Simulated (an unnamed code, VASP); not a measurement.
**GaSb3: VASP beside the unnamed code**

Contents of INCAR:

```
  ALGO = Normal
  EDIFF = 1E-6
  ENCUT = 520
  ISIF = 2
  ISMEAR = 0
  LASPH = True
  LCHARG = False
  LREAL = False
  LWAVE = False
  NBANDS = 22
  NELM = 100
  PREC = Accurate
  SIGMA = 0.15
```

KPOINTS

```
k-points
0
Gamma
  10 10 10
```

File POSCAR:

```
GaSb3
1.0
    0.0000000000      3.6180975244      3.9202086677
    3.6180975244      0.0000000000      3.9202086677
    3.6180975244      3.6180975244      0.0000000000
Ga Sb
1 3
Direct
    0.0000000000      0.0000000000      0.0000000000
    0.2500000000      0.2500000000      0.2500000000
    0.7500000000      0.7500000000      0.7500000000
    0.5000000000      0.5000000000      0.5000000000
```

Input for the unnamed code:

```yaml
crystal:
  lattice:
    - [0.0, 3.6180975244, 3.9202086677]
    - [3.6180975244, 0.0, 3.9202086677]
    - [3.6180975244, 3.6180975244, 0.0]
  atoms:
    - { symbol: Ga, position: [0.0, 0.0, 0.0] }
    - { symbol: Sb, position: [0.25, 0.25, 0.25] }
    - { symbol: Sb, position: [0.75, 0.75, 0.75] }
    - { symbol: Sb, position: [0.5, 0.5, 0.5] }
basis:
  ecutwfc: 420
kpoints:
  mp_grid: { grid: [10, 10, 10] }
hamiltonian:
  xc: lda
  pseudopotentials: { kind: paw, paw: { folder: soft_1 } }
scf:
  occupations: { method: gaussian, width: 0.15 }
output:
  forces: true
  stress: true
  eigenvalues: true
```

Alike in both runs: task single point; functional LDA; k mesh 10 × 10 × 10; occupations gaussian, width 0.15 eV; no spin polarisation.

```csv
,VASP,unnamed code
version,VASP 6.6.1,unnamed code
potentials or method,"VASP PAW LDA potentials, release 64 (Ga_d, Sb), cutoff 520 eV","scalar-relativistic, plane waves, PAW"
valence electrons in the cell,28,58
```

|  | VASP | unnamed code | unnamed code less VASP |
| --- | --- | --- | --- |
| gap on the k mesh at the Fermi level (eV) | none | none | - |
| pressure (GPa) | -3.9 | -4.0 | -0.03 |
| traceless stress, the component that is largest in VASP (GPa) | -1.13 | -1.10 | +0.036 |

LDA's correlation is that of Perdew and Zunger in VASP and of Perdew and Wang (1992) in the unnamed code. A gap of «none» marks a metal or a gap that the smearing closes. VASP's potentials hold 28 valence electrons a cell and the unnamed code's 58, so a difference there can come from the potentials and not from the codes.

Neither program's run includes spin-orbit coupling.

Cost of the runs:

- unnamed code: 19 s of wall time on 2 threads of an Arm Neoverse N1, started by `dft run input.yaml --threads 2 --pin off --max-ram 4096MiB --backend cpu --events-out ev --progress --plain --runs-dir out`.

Each time is that of a single run on a shared host, so it is rough. A time includes anything else that the run computed. The unnamed code was a development build.
